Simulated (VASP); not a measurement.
A run of VASP 6.6.1 is set up as follows.

INCAR

```
PREC = Accurate
ENCUT = 500
EDIFF = 1E-6
ISMEAR = 0
SIGMA = 0.1
LREAL = False
LASPH = True
NELM = 120
ALGO = Normal
ISIF = 2
LWAVE = False
LCHARG = False
GGA = PE
NBANDS = 12
GGA_COMPAT = False
```

KPOINTS

```
Automatic mesh
0
Gamma
  8 8 8
```

Contents of POSCAR:

```
Au
1.0
    0.0000000000      2.0585000000      2.0585000000
    2.0585000000      0.0000000000      2.0585000000
    2.0585000000      2.0585000000      0.0000000000
Au
1
Direct
    0.0000000000      0.0000000000      0.0000000000
```

Potentials or basis: VASP PAW PBE potentials, release 64 (Au).

Launch:

```sh
$ cat potpaw_PBE.64/Au/POTCAR > POTCAR
$ mpirun -np 1 vasp_std > vasp.out
```

Problem. Predict the pressure.

Solution. 5.1 GPa.

Problem. Estimate the band gap on the k mesh.

Solution. Zero (an odd number of electrons rules out a gap without spin polarisation).

Caveat: the cell stands under pressure; spin-orbit coupling is left out, which moves the levels of the heavy elements.

The PBE single point behind this took 6.9 s on one MPI rank of Intel Xeon 8481C. The host was shared with other jobs.
